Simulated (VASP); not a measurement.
Cs3CdBr5, 18 atoms in the cell. Symmetry: I4/mcm, No. 140, tetragonal system. The conventional cell has a = 9.633 Å, b = 9.633 Å, c = 15.981 Å, α = 90.00°, β = 90.00°, γ = 90.00°. Cs (site symmetry m2m) has 8 Br at 3.56 to 3.82 Å and 1 Cs at 4.27 Å and 2 Cd at 4.53 Å within 4.7 Å. Within 5.5 Å of Cs (site symmetry 422) lie 10 Br at 3.99 to 4.00 Å and 4 Cd at 4.82 Å and 8 Cs at 5.40 Å. Cd (site symmetry -42m) has 4 Br at 2.60 Å within 3.4 Å. Within 3.4 Å of Br (site symmetry m) lie 1 Cd at 2.60 Å. Within 4.8 Å of Br (site symmetry 4/m) lie 6 Cs at 3.64 to 4.00 Å and 8 Br at 4.38 Å. 

```yaml
Program: VASP 6.6.1
Task: single point
Functional: r2SCAN
Potentials_or_basis: VASP PAW PBE potentials, release 64 (Cs_sv, Cd, Br)
Cutoff: 520 eV
k_mesh: 4 × 4 × 4
Occupations: gaussian, width 0.01 eV
Spin: no spin polarisation
Dipole_correction: no
Further_INCAR_settings: LREAL = Auto; ALGO = Normal; EDIFF = 1e-07; NBANDS = 89
```

Potentials or basis: VASP PAW PBE potentials, release 64 (Cs_sv, Cd, Br).

The run is started by

```sh
$ cat potpaw_PBE.64/Cs_sv/POTCAR potpaw_PBE.64/Cd/POTCAR potpaw_PBE.64/Br/POTCAR > POTCAR
$ cp INCAR.step1 INCAR
$ mpirun -np 1 vasp_std > vasp.out
$ cp INCAR.step2 INCAR
$ mpirun -np 1 vasp_std > vasp.out
```

Hardware: 1 × NVIDIA H100 80GB with 1 thread of AMD EPYC 7R13 Processor (Zen 3) (shared host).

How long does it take, and how much memory?

It took 7.3 min on 1 × NVIDIA H100 80GB with 1 thread of AMD EPYC 7R13 Processor (Zen 3) (shared host), peak memory 2.2 GiB. Counts: k points 13.
